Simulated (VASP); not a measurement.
Input of a VASP 6.6.1 run:

File INCAR:

```
SYSTEM = RbCd
  PREC = Accurate
  ENCUT = 600
  EDIFF = 1E-7
  ISMEAR = 0
  SIGMA = 0.1
  LREAL = .FALSE.
  LASPH = .TRUE.
  NELM = 60
  ALGO = Fast
  ISIF = 3
  LWAVE = .FALSE.
  LCHARG = .FALSE.
  GGA = PE
  IBRION = 2
  NSW = 100
  EDIFFG = -0.01
```

Contents of KPOINTS:

```
regular mesh
0
G
  12 12 12
  0 0 0
```

File POSCAR:

```
RbCd
1.0
    4.5496686870      0.0000000000      0.0000000000
    0.0000000000      4.5496686870      0.0000000000
    0.0000000000      0.0000000000      4.5496686870
Rb Cd
1 1
Direct
    0.5000000000      0.5000000000      0.5000000000
    0.0000000000      0.0000000000      0.0000000000
```

Potentials or basis: VASP PAW PBE potentials, release 64 (Rb_sv, Cd).

Launch:

```sh
$ cat potpaw_PBE.64/Rb_sv/POTCAR potpaw_PBE.64/Cd/POTCAR > POTCAR
$ mpirun -np 1 vasp_std > vasp.out
```

**Question.** Estimate the band gap on the k mesh.

**Answer.** Zero (an odd number of electrons rules out a gap without spin polarisation).

Final structure:
```
Rb Cd
1.0
     4.54967    0.00000    0.00000
     0.00000    4.54967    0.00000
     0.00000    0.00000    4.54967
Rb Cd
1 1
Direct
  0.50000 0.50000 0.50000
  0.00000 0.00000 0.00000
```

Caveat: the relaxation stopped at its first step, so nothing moved.

Time and hardware: the PBE cell relaxation behind this (2 atoms in its input) took 1.8 min of wall time on one MPI rank of Intel Xeon Platinum 8375C (Ice Lake). The host was shared, so the time is rough.
